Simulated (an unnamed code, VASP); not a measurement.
Two plane-wave programs on B2P3

```
B P
1.0
     2.51931   -2.81938    0.00000
     2.51931    2.81938    0.00000
     0.00000    0.00000    6.25364
B P
2 3
Direct
  0.00000 0.00000 0.28339
  0.00000 0.00000 0.71661
  0.24484 0.75516 0.50000
  0.75516 0.24484 0.50000
  0.00000 0.00000 0.00000
```

Alike in both runs: task relaxation of cell and atoms; functional PBE; k mesh 10 × 10 × 6; occupations gaussian, width 0.1 eV; no spin polarisation.

|  | VASP | unnamed code |
| --- | --- | --- |
| version | VASP 6.6.1 | unnamed code |
| potentials or method | VASP PAW PBE potentials, release 64 (B, P) | scalar-relativistic, plane waves, PAW |
| plane-wave cutoff (eV) | 600 | 420 |
| valence electrons in the cell | 21 | 21 |

|  | VASP | unnamed code | unnamed code less VASP |
| --- | --- | --- | --- |
| gap on the k mesh at the Fermi level, each at its own relaxed structure (eV) | none | none | - |
| relaxed volume (Å³/atom) | 17.41 | 17.45 | +0.038 |
| relaxed length of the cell vector where the two differ most in proportion (Å) | 3.734 | 3.737 | +0.0034 |

A gap of «none» marks a metal or a gap that the smearing closes.

Run times:

|  | VASP | unnamed code |
| --- | --- | --- |
| wall time | not given | 78 s |
| run on | 1 core | 1 thread |
| processor | Intel Xeon Platinum 8375C (Ice Lake) | Arm Neoverse V1 |
| launch command | `mpirun -np 1 vasp_std > vasp.out` | `dft run input.yaml --threads 1 --pin off --max-ram 2560MiB --backend cpu --events-out ev --progress --plain --runs-dir out` |

Each run was timed once on a shared host, so it is rough. The unnamed code's time covers its whole relaxation, of 6 steps. The unnamed code was a development build. These times show the scale of the cost.
